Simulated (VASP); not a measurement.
# ZnS in VASP: single point with PBEsol

Aim: the single point of ZnS with PBEsol.

Program: VASP 6.6.1. These are calculated values, not measurements. Logs are shortened: lines on timing, memory, paths and dates and some standing lists are left out, and cuts for length are marked.

### Step 1. The cell of the first run

The cell holds a slab with vacuum, 32 atoms: a = 6.208 Å, b = 3.782 Å, c = 37.020 Å, α = 90.00°, β = 90.00°, γ = 90.00°.

### Step 2. Single point, PBEsol

INCAR

```
SYSTEM = ZnS
PREC = Accurate ; ENCUT = 520
EDIFF = 1E-7 ; ISMEAR = -1
SIGMA = 0.05 ; LREAL = Auto
LASPH = .True. ; NELM = 80
ALGO = Normal ; ISIF = 2
LWAVE = .False. ; LCHARG = .True.
GGA = PS ; LELF = .True.
LVHAR = .True. ; NBANDS = 166
LUSENCCL = .False.
```

KPOINTS

```
regular mesh
0
Gamma
  4 6 1
  0 0 0
```

POSCAR

```
ZnS
1.0
    0.0000000000      0.0000000000      6.2076430000
    3.7822470000      0.0000000000      0.0000000000
    0.0000000000     37.0204970000      0.0000000000
Zn S
16 16
Direct
    0.9878220000      0.0011200000      0.2022330000
    0.9933210000      0.5012560000      0.2928450000
    0.9956900000      0.0013850000      0.3817450000
    0.9958470000      0.5016460000      0.4703110000
    0.9959750000      0.0016910000      0.5587830000
    0.9965650000      0.5017130000      0.6470800000
    0.9974960000      0.0018710000      0.7347510000
    0.0514080000      0.5020390000      0.8102500000
    0.5513220000      0.5011690000      0.1896300000
    0.4974370000      0.0012720000      0.2651280000
    0.4965460000      0.5013280000      0.3527920000
    0.4959450000      0.0014930000      0.4410980000
    0.4958700000      0.5017640000      0.5295670000
    0.4957200000      0.0017870000      0.6181340000
    0.4934070000      0.5018020000      0.7070240000
    0.4879570000      0.0018550000      0.7976300000
    0.3702510000      0.0011470000      0.2052580000
    0.3688480000      0.5012720000      0.2938690000
    0.3700260000      0.0013250000      0.3821180000
    0.3700390000      0.5015480000      0.4705710000
    0.3701350000      0.0017560000      0.5590900000
    0.3704320000      0.5017570000      0.6477080000
    0.3716170000      0.0018040000      0.7367940000
    0.3879900000      0.5019000000      0.8285400000
    0.8878670000      0.5010980000      0.1713310000
    0.8715370000      0.0012540000      0.2630770000
    0.8704140000      0.5013630000      0.3521700000
    0.8701020000      0.0016140000      0.4407890000
    0.8700580000      0.5017220000      0.5293080000
    0.8700450000      0.0017180000      0.6177590000
    0.8689190000      0.5018460000      0.7060090000
    0.8703440000      0.0020060000      0.7946230000
```

Potentials or basis: VASP PAW PBE potentials, release 64 (Zn, S).

Command:

```sh
$ cat potpaw_PBE.64/Zn/POTCAR potpaw_PBE.64/S/POTCAR > POTCAR
$ mpirun -np 1 vasp_std > vasp.out
```

OUTCAR:

```text
SYSTEM = ZnS
   PREC = Accurate
   ENCUT = 520
   EDIFF = 1E-7
   ISMEAR = -1
   LREAL = Auto
   LASPH = .True.
   NELM = 80
   ISIF = 2
   GGA = PS

 ion  position               nearest neighbor table
   1  0.988  0.001  0.202-  25 2.30  25 2.30  26 2.37  17 2.38
   2  0.993  0.501  0.293-  26 2.32  26 2.32  27 2.32  18 2.33
   3  0.996  0.001  0.382-  27 2.32  27 2.32  28 2.32  19 2.32
   4  0.996  0.502  0.470-  28 2.32  29 2.32  28 2.32  20 2.32
   5  0.996  0.002  0.559-  29 2.32  30 2.32  29 2.32  21 2.32
   6  0.997  0.502  0.647-  30 2.32  30 2.32  22 2.32  31 2.32
   7  0.997  0.002  0.735-  31 2.31  31 2.31  23 2.32  32 2.35
   8  0.051  0.502  0.810-  24 2.20  32 2.27  32 2.27
   9  0.551  0.501  0.190-  25 2.20  17 2.27  17 2.27
  10  0.497  0.001  0.265-  18 2.31  18 2.31  26 2.32  17 2.35
  11  0.497  0.501  0.353-  19 2.32  19 2.32  18 2.32  27 2.32
  12  0.496  0.001  0.441-  20 2.32  20 2.32  19 2.32  28 2.32
  13  0.496  0.502  0.530-  21 2.32  21 2.32  20 2.32  29 2.32
  14  0.496  0.002  0.618-  22 2.32  22 2.32  21 2.32  30 2.32
  15  0.493  0.502  0.707-  23 2.32  23 2.32  22 2.32  31 2.33
  16  0.488  0.002  0.798-  24 2.30  24 2.30  23 2.37  32 2.38
  17  0.370  0.001  0.205-   9 2.27   9 2.27  10 2.35   1 2.38
  18  0.369  0.501  0.294-  10 2.31  10 2.31  11 2.32   2 2.33
  19  0.370  0.001  0.382-  11 2.32  11 2.32  12 2.32   3 2.32
  20  0.370  0.502  0.471-  12 2.32  12 2.32  13 2.32   4 2.32
  21  0.370  0.002  0.559-  13 2.32  13 2.32  14 2.32   5 2.32
  22  0.370  0.502  0.648-  14 2.32  14 2.32   6 2.32  15 2.32
  23  0.372  0.002  0.737-  15 2.32  15 2.32   7 2.32  16 2.37
  24  0.388  0.502  0.829-   8 2.20  16 2.30  16 2.30
  25  0.888  0.501  0.171-   9 2.20   1 2.30   1 2.30
  26  0.872  0.001  0.263-   2 2.32   2 2.32  10 2.32   1 2.37
  27  0.870  0.501  0.352-   3 2.32   3 2.32  11 2.32   2 2.32
  28  0.870  0.002  0.441-   4 2.32   4 2.32   3 2.32  12 2.32
  29  0.870  0.502  0.529-   5 2.32   5 2.32   4 2.32  13 2.32
  30  0.870  0.002  0.618-   6 2.32   6 2.32   5 2.32  14 2.32
  31  0.869  0.502  0.706-   7 2.31   7 2.31   6 2.32  15 2.33
  32  0.870  0.002  0.795-   8 2.27   8 2.27   7 2.35  16 2.38

  LATTYP: Found a simple orthorhombic cell.
 ALAT       =     3.7822470000
 B/A-ratio  =     1.6412579612
 C/A-ratio  =     9.7879638744

  Lattice vectors:

 A1 = (  -3.7822470000,   0.0000000000,   0.0000000000)
 A2 = (   0.0000000000,   0.0000000000,   6.2076430000)
 A3 = (   0.0000000000,  37.0204970000,   0.0000000000)

Analysis of symmetry for initial positions (statically):
=====================================================================
 Subroutine PRICEL returns:
 Original cell was already a primitive cell.

 Routine SETGRP: Setting up the symmetry group for a
 simple orthorhombic supercell.
[... 176 lines left out ...]
   POTIM  = 0.5000    time-step for ionic-motion
   TEBEG  =    0.0;   TEEND  =   0.0 temperature during run
   PSTRESS=    0.0 pullay stress
   NELECT =     288.0000    total number of electrons
   NUPDOWN=      -1.0000    fix difference up-down
   EMIN   =  10.00;   EMAX   =-10.00  energy-range for DOS
   EFERMI =   0.00;   METHOD = LEGACY
   ISMEAR =    -1;   SIGMA  =   0.05  broadening in eV -4-tet -1-fermi 0-gaus
   EFERMI_NEDOS =   21; number of points for ismear=-14 and -15
   IALGO  =     38    algorithm
   IMIX   =      4    mixing-type and parameters
     AMIX     =   0.40;   BMIX     =  1.00
     AMIX_MAG =   1.60;   BMIX_MAG =  1.00
  volume/ion in A,a.u.               =      27.16       183.30
  Fermi-wavevector in a.u.,A,eV,Ry     =   1.132833  2.140745 17.460513  1.283311
  Thomas-Fermi vector in A             =   2.269535
   LORBIT       =      0    0 simple, 1 ext, 2 COOP (PROOUT), +10 PAW based schemes
   GGA     = PS    functional components
   LHFCALC =     F    Hartree Fock is set to
   AEXX    =    0.0000 exact exchange contribution
   IVDW    =     0    specifies the selected vdW correction
   LEPSILON=     F    determine dielectric tensor
   LRPA    =     F    only Hartree local field effects (RPA)
 non-spin polarized calculation
  energy-cutoff  :      520.00
  volume of cell :      869.20
 maximum number of plane-waves:     23458
 NGX is ok and might be reduce to    48

 number of electron     288.0000107 magnetization

 Free energy of the ion-electron system (eV)
  ---------------------------------------------------
  ext. energy  EPLUGINS =         0.00000000
  ---------------------------------------------------
  free energy    TOTEN  =      -119.94365317 eV

  energy without entropy =     -119.94365317  energy(sigma->0) =     -119.94365317

 E-fermi :   1.0147     XC(G=0):  -7.3490

 val. band max:       -0.1033892487   @ k =   0.0000   0.0000   0.0000
 cond. band min:       2.0737435988   @ k =   0.0000   0.0000   0.0000
 fundamental gap:      2.1771328476
 Fermi energy:         1.0146576234

 k-point     1 :       0.0000    0.0000    0.0000
  band No.  band energies     occupation
      1     -13.5097      2.00000
      2     -13.4374      2.00000
      3     -13.3223      2.00000
      4     -13.1726      2.00000
      5     -13.0002      2.00000
      6     -12.8210      2.00000
[... 2215 lines left out ...]
    155       3.9820      0.00000
    156       3.9824      0.00000
 [bands above 156 left out]

------------------------ aborting loop because EDIFF is reached ----------------------------------------

  FORCE on cell =-STRESS in cart. coord.  units (eV):
  Direction    XX          YY          ZZ          XY          YZ          ZX
  --------------------------------------------------------------------------------------
  -------------------------------------------------------------------------------------
  Total       -0.0620702      0.6281302      0.7656945     -0.0157215     -0.0017033      0.0025316
  in kB       -0.1144128      1.1578209      1.4113906     -0.0289791     -0.0031397      0.0046664
  external PRESSURE =       0.8182662 kB  Pullay stress =       0.0000000 kB

 VOLUME and BASIS-vectors are now :
 -----------------------------------------------------------------------------
  energy-cutoff  :      520.00
  volume of cell :      869.20
      direct lattice vectors                 reciprocal lattice vectors
     0.000000000  0.000000000  6.207643000     0.000000000  0.000000000  0.161091738
     3.782247000  0.000000000  0.000000000     0.264393098  0.000000000  0.000000000
     0.000000000 37.020497000  0.000000000     0.000000000  0.027012063  0.000000000

 POSITION                                       TOTAL-FORCE (eV/Angst)
 -----------------------------------------------------------------------------------
      0.00424      7.48677      6.13205        -0.000292     -0.016458     -0.023514
      1.89587     10.84127      6.16618        -0.000607     -0.001593     -0.004599
      0.00524     14.13239      6.18089        -0.000371     -0.000610     -0.002266
      1.89735     17.41115      6.18186        -0.000647     -0.001336     -0.000632
      0.00640     20.68642      6.18266         0.000358      0.001121      0.001578
      1.89760     23.95522      6.18632        -0.000520     -0.002214      0.003723
[... 24 lines left out ...]
      1.89811     26.13680      5.39394         0.001041     -0.000317     -0.000973
      0.00759     29.41734      5.40278         0.001574     -0.003541     -0.006491
 -----------------------------------------------------------------------------------
    total drift:                               -0.019620     -0.003243     -0.013144

  FREE ENERGIE OF THE ION-ELECTRON SYSTEM (eV)
  ---------------------------------------------------
  free  energy   TOTEN  =      -119.9436531718 eV

  energy  without entropy=     -119.9436531717  energy(sigma->0) =     -119.94365317
```

OSZICAR:

```text
N       E                     dE             d eps       ncg     rms          rms(c)
DAV:   1     0.273546592172E+04    0.27355E+04   -0.12552E+05  4712   0.190E+03
DAV:   2     0.418461858383E+03   -0.23170E+04   -0.22392E+04  4648   0.469E+02
DAV:   3    -0.772346914492E+02   -0.49570E+03   -0.47895E+03  5108   0.197E+02
[... 25 lines left out ...]
DAV:  29    -0.119943651346E+03   -0.14262E-05   -0.28267E-08  3056   0.999E-04    0.556E-04
DAV:  30    -0.119943652220E+03   -0.87357E-06   -0.18143E-08  2976   0.927E-04    0.207E-04
DAV:  31    -0.119943652944E+03   -0.72418E-06   -0.21346E-08  2888   0.449E-04    0.195E-04
DAV:  32    -0.119943653084E+03   -0.14006E-06   -0.50689E-09  2976   0.622E-04    0.181E-04
DAV:  33    -0.119943653172E+03   -0.87617E-07   -0.47169E-09  2816   0.351E-04
   1 F= -.11994365E+03 E0= -.11994365E+03  d E =-.978121E-10
```

stdout:

```text
Offloading initialized ...    1 GPUs detected
 POSCAR found type information on POSCAR ZnS
 POSCAR found :  2 types and      32 ions
 scaLAPACK will be used selectively (only on CPU)
 -----------------------------------------------------------------------------
|                                                                             |
|                                                                             |
|     You enforced a specific xc type in the INCAR file but a different       |
|     I HOPE YOU KNOW WHAT YOU ARE DOING!                                     |
|                                                                             |
 -----------------------------------------------------------------------------

 LDA part: xc-table for (Slater+PW92), standard interpolation
 POSCAR, INCAR and KPOINTS ok, starting setup
 FFT: planning ... GRIDC
 FFT: planning ... GRID_SOFT
 FFT: planning ... GRID
 WAVECAR not read
 entering main loop
```

Run time: 5.9 min. Hardware: 1 × NVIDIA H100 80GB with 1 thread of Intel Xeon 8481C, shared host; peak memory 2.3 GiB.

Results:

```yaml
Free_energy: -119.9437 eV
Largest_force: 0.031 eV/Å
Band_gap_on_the_k_mesh: 2.18 eV
```

Forces in eV/Å, atoms in the order of the input:
```
Zn   0.000 -0.016 -0.024
Zn  -0.001 -0.002 -0.005
Zn   0.000 -0.001 -0.002
Zn  -0.001 -0.001 -0.001
Zn   0.000  0.001  0.002
Zn  -0.001 -0.002  0.004
Zn  -0.001  0.006  0.008
Zn   0.000  0.008  0.023
Zn   0.000 -0.008  0.021
Zn  -0.001 -0.006  0.007
Zn  -0.001  0.004  0.004
Zn   0.001 -0.001  0.002
Zn  -0.001  0.001 -0.001
Zn  -0.001  0.001 -0.003
Zn  -0.001  0.004 -0.005
Zn   0.001  0.018 -0.025
S    0.002  0.002 -0.008
S    0.000  0.001 -0.002
S   -0.001  0.001 -0.002
S    0.000 -0.002  0.001
S    0.001 -0.002  0.000
S    0.000 -0.005 -0.002
S    0.001 -0.008  0.002
S    0.000  0.016  0.005
S    0.001 -0.018  0.007
S    0.000  0.008  0.003
S    0.000  0.004 -0.003
S    0.000  0.001  0.000
S    0.000  0.002  0.002
S   -0.001 -0.002 -0.001
S    0.001  0.000 -0.001
S    0.002 -0.004 -0.006
```

Caveat: there is no dipole correction, which matters where the two faces differ; the PAW data sets were made with another functional, which shifts forces and pressure a little.
